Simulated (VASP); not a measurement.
# Ru: single point with PBE

System: Ru, a slab with vacuum.

```
Ru
1.0
     2.71975    0.00000    0.00000
    -1.35988    2.35537    0.00000
     0.00000    0.00000   25.18442
Ru
4
Cartesian
  0.0000 1.5702 6.0000
  1.3599 0.7851 8.0762
  0.0000 1.5702 10.2189
  1.3599 0.7851 12.3564
```

```
Program                : VASP 6.6.1
Task                   : single point
Functional             : PBE
Potentials or basis    : VASP PAW PBE potentials, release 64 (Ru_pv)
Cutoff                 : 400 eV
k mesh                 : 15 × 15 × 1
Occupations            : methfessel-paxton, width 0.1 eV
Spin                   : no spin polarisation
Dipole correction      : yes
Further INCAR settings : ALGO = Normal; EDIFF = 1e-06; NBANDS = 36; NELMDL = -8
```

| Item | Value |
| --- | --- |
| Largest force | 0.541 eV/Å |
| Band gap on the k mesh | zero (bands 28 and 29 overlap by 2.28 eV) |

Forces on the atoms (eV/Å):
```
Ru   0.000  0.000 -0.013
Ru   0.000  0.000 -0.018
Ru   0.000  0.000  0.541
Ru   0.000  0.000 -0.510
```

Levels at points of the mesh, in eV from the Fermi level:
```csv
k point,band 26,band 27,band 28,band 29,band 30,band 31
"(0.00, 0.00, 0.00)",-1.95,-1.71,-0.86,-0.86,0.14,0.14
```

It took 4.3 min on 1 thread of Intel Xeon 8481C (shared host), peak memory 0.25 GiB.
